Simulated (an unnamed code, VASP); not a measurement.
One calculation of Si2P, two programs

Contents of INCAR:

```
ALGO = Normal
EDIFF = 1E-7
EDIFFG = -0.04
ENCUT = 600
GGA = PE
IBRION = 2
ISIF = 3
ISMEAR = 0
LASPH = True
LCHARG = False
LREAL = False
LWAVE = False
NELM = 60
NSW = 90
PREC = Accurate
SIGMA = 0.1
```

KPOINTS

```
k-points
0
Gamma
  6 6 6
```

POSCAR

```
Si2P
1.0
   -2.8639015000      2.8639015000      1.9830813600
    2.8639015000     -2.8639015000      1.9830813600
    2.8639015000      2.8639015000     -1.9830813600
Si P
4 2
Direct
    0.3750000000      0.6250000000      0.7500000000
    0.3750000000      0.1250000000      0.7500000000
    0.3750000000      0.6250000000      0.2500000000
    0.8750000000      0.6250000000      0.2500000000
    0.0000000000      0.0000000000      0.0000000000
    0.7500000000      0.2500000000      0.5000000000
```

Input for the unnamed code:

```yaml
crystal:
  lattice:
    - [-2.8639015, 2.8639015, 1.98308136]
    - [2.8639015, -2.8639015, 1.98308136]
    - [2.8639015, 2.8639015, -1.98308136]
  atoms:
    - { symbol: Si, position: [0.375, 0.625, 0.75] }
    - { symbol: Si, position: [0.375, 0.125, 0.75] }
    - { symbol: Si, position: [0.375, 0.625, 0.25] }
    - { symbol: Si, position: [0.875, 0.625, 0.25] }
    - { symbol: P, position: [0.0, 0.0, 0.0] }
    - { symbol: P, position: [0.75, 0.25, 0.5] }
basis:
  ecutwfc: 420
kpoints:
  mp_grid: { grid: [6, 6, 6] }
hamiltonian:
  xc: pbe
scf:
  occupations: { method: gaussian, width: 0.1 }
  lower_state_search: "off"
output:
  forces: true
  stress: true
  eigenvalues: true
relax:
  adjacent_minimum: "off"
  f_tol: 0.04
  max_steps: 70
  cell: { stress_tol: 0.4 }
```

Alike in both runs: task relaxation of cell and atoms; functional PBE; k mesh 6 × 6 × 6; occupations gaussian, width 0.1 eV; no spin polarisation.

|  | VASP | unnamed code |
| --- | --- | --- |
| version | VASP 6.6.1 | unnamed code |
| potentials or method | VASP PAW PBE potentials, release 64 (Si, P), cutoff 600 eV | scalar-relativistic, plane waves, PAW |
| valence electrons in the cell | 26 | 26 |

|  | VASP | unnamed code | unnamed code less VASP |
| --- | --- | --- | --- |
| gap on the k mesh at the Fermi level, each at its own relaxed structure (eV) | none | none | - |
| relaxed volume (Å³/atom) | 16.28 | 16.31 | +0.031 |
| relaxed length of the cell vector where the two differ most in proportion (Å) | 5.179 | 5.182 | +0.0029 |

A gap of «none» marks a metal or a gap that the smearing closes.

Noted on VASP's run: the volume moved by over 15 %.

How long it took:

|  | unnamed code | VASP |
| --- | --- | --- |
| wall time | 50 s | not given |
| run on | 1 thread | 1 core |
| processor | Intel Xeon at 2.5 GHz (Skylake/Cascade Lake) | Intel Xeon 8259CL |
| launch command | `dft run input.yaml --threads 1 --pin off --max-ram 2560MiB --backend cpu --events-out ev --progress --plain --runs-dir out` | `mpirun -np 1 vasp_std > vasp.out` |

Each time is that of a single run on a shared host, so it is rough. The unnamed code's time covers its whole relaxation, of 8 steps. The unnamed code was a development build.
